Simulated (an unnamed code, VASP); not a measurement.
**Two plane-wave programs on Cd**

File INCAR:

```
SYSTEM = Cd
ALGO = Fast
EDIFF = 1E-6
ENCUT = 520
ISIF = 2
ISMEAR = 0
LASPH = .True.
LCHARG = .True.
LELF = .True.
LREAL = .False.
LVHAR = .True.
LWAVE = .False.
NBANDS = 19
NELM = 60
PREC = Accurate
SIGMA = 0.15
```

KPOINTS

```
k-points
0
Gamma
  18 18 8
  0 0 0
```

POSCAR

```
Cd
1.0
    2.9788725081      0.0000000000      0.0000000000
   -1.4894362540      2.5797792666      0.0000000000
    0.0000000000      0.0000000000      5.6176500000
Cd
2
Direct
    0.3333333333      0.6666666667      0.2500000000
    0.6666666667      0.3333333333      0.7500000000
```

Input for the unnamed code:

```yaml
crystal:
  lattice:
    - [2.9788725081, 0.0, 0.0]
    - [-1.489436254, 2.5797792666, 0.0]
    - [0.0, 0.0, 5.61765]
  atoms:
    - { symbol: Cd, position: [0.3333333333, 0.6666666667, 0.25] }
    - { symbol: Cd, position: [0.6666666667, 0.3333333333, 0.75] }
basis:
  ecutwfc: 420
kpoints:
  mp_grid: { grid: [18, 18, 8] }
hamiltonian:
  xc: lda
scf:
  occupations: { method: gaussian, width: 0.15 }
output:
  forces: true
  stress: true
  eigenvalues: true
```

Alike in both runs: task single point; functional LDA; k mesh 18 × 18 × 8; occupations gaussian, width 0.15 eV; no spin polarisation.

|  | VASP | unnamed code |
| --- | --- | --- |
| version | VASP 6.6.1 | unnamed code |
| potentials or method | VASP PAW LDA potentials, release 64 (Cd) | scalar-relativistic, plane waves, PAW |
| plane-wave cutoff (eV) | 520 | 420 |
| valence electrons in the cell | 24 | 40 |

|  | VASP | unnamed code | unnamed code less VASP |
| --- | --- | --- | --- |
| gap on the k mesh at the Fermi level (eV) | none | none | - |
| pressure (GPa) | -3.9 | -4.4 | -0.49 |
| traceless stress, the component that is largest in VASP (GPa) | 0.99 | 1.16 | +0.174 |

LDA's correlation is that of Perdew and Zunger in VASP and of Perdew and Wang (1992) in the unnamed code. A gap of «none» marks a metal or a gap that the smearing closes. VASP's potentials hold 24 valence electrons a cell and the unnamed code's 40, so a difference there can come from the potentials and not from the codes.
